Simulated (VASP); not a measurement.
## N2: single point with PBE+D3(BJ)

System: N2, in a box.

```
CELL_PARAMETERS angstrom
11.44147 0.00000 0.00000
0.00000 11.94147 0.00000
0.00000 0.00000 12.44147
ATOMIC_POSITIONS crystal
N 0.52753 0.51761 0.46207
N 0.48297 0.49646 0.53793
```

```yaml
Program: VASP 6.6.1
Task: single point
Functional: PBE
Dispersion: D3(BJ)
Potentials_or_basis: VASP PAW PBE potentials, release 64 (N)
Cutoff: 520 eV
k_mesh: 1 × 1 × 1
Occupations: gaussian, width 0.005 eV
Spin: no spin polarisation
Dipole_correction: no
Further_INCAR_settings: ALGO = Normal; EDIFF = 1e-06; NBANDS = 12; NELMDL = -8
```

- Largest force: 1.759 eV/Å
- Gap between the frontier levels: 8.20 eV
- Dispersion energy per atom: -0.006 eV

Forces on the atoms (eV/Å):
```
N    0.814  0.403 -1.506
N   -0.814 -0.403  1.506
```

Levels at points of the mesh, in eV from the valence-band top:
| k point | band 3 | band 4 | band 5 | band 6 | band 7 | band 8 |
| --- | --- | --- | --- | --- | --- | --- |
| (0.00, 0.00, 0.00) | -1.42 | -1.42 | 0.00 | 8.20 | 8.20 | 9.97 |

Run time: 2.2 min on 1 thread of Intel Xeon 8481C, on a shared host, peak memory 1.2 GiB.

Caveat: the standard files for N, O and F lose accuracy on very short bonds.
